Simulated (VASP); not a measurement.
Input of a VASP 6.6.1 run:

INCAR

```
PREC = Accurate ; ENCUT = 500
EDIFF = 1E-6 ; ISMEAR = 0
SIGMA = 0.1 ; LREAL = F
LASPH = T ; NELM = 120
ALGO = Normal ; ISIF = 2
LWAVE = F ; LCHARG = T
LELF = T ; LVHAR = T
NBANDS = 16 ; GGA_COMPAT = F
```

Contents of KPOINTS:

```
Automatic mesh
0
Gamma
  12 12 12
```

File POSCAR:

```
InAs
1.0
    0.0000000000      3.0130177010      3.0130177010
    3.0130177010      0.0000000000      3.0130177010
    3.0130177010      3.0130177010      0.0000000000
In As
1 1
Direct
    0.0000000000      0.0000000000      0.0000000000
    0.2500000000      0.2500000000      0.2500000000
```

Potentials or basis: VASP PAW LDA potentials, release 64 (In_d, As).

Command:

```console
$ cat potpaw_LDA.64/In_d/POTCAR potpaw_LDA.64/As/POTCAR > POTCAR
$ mpirun -np 1 vasp_std > vasp.out
```

Q: What does it give for the band gap on the k mesh?

A: Zero (filled and empty bands touch).

Q: Predict the pressure.

A: 0.1 GPa.

Caveat: semilocal functionals underestimate gaps, and a narrow one can read as zero; spin-orbit coupling is left out, which moves the levels of the heavy elements.

Cost: the LDA single point behind this (2 atoms in its input) needed 60 s of wall time on one MPI rank of Intel Xeon 8481C. The host was shared, so the time is rough.
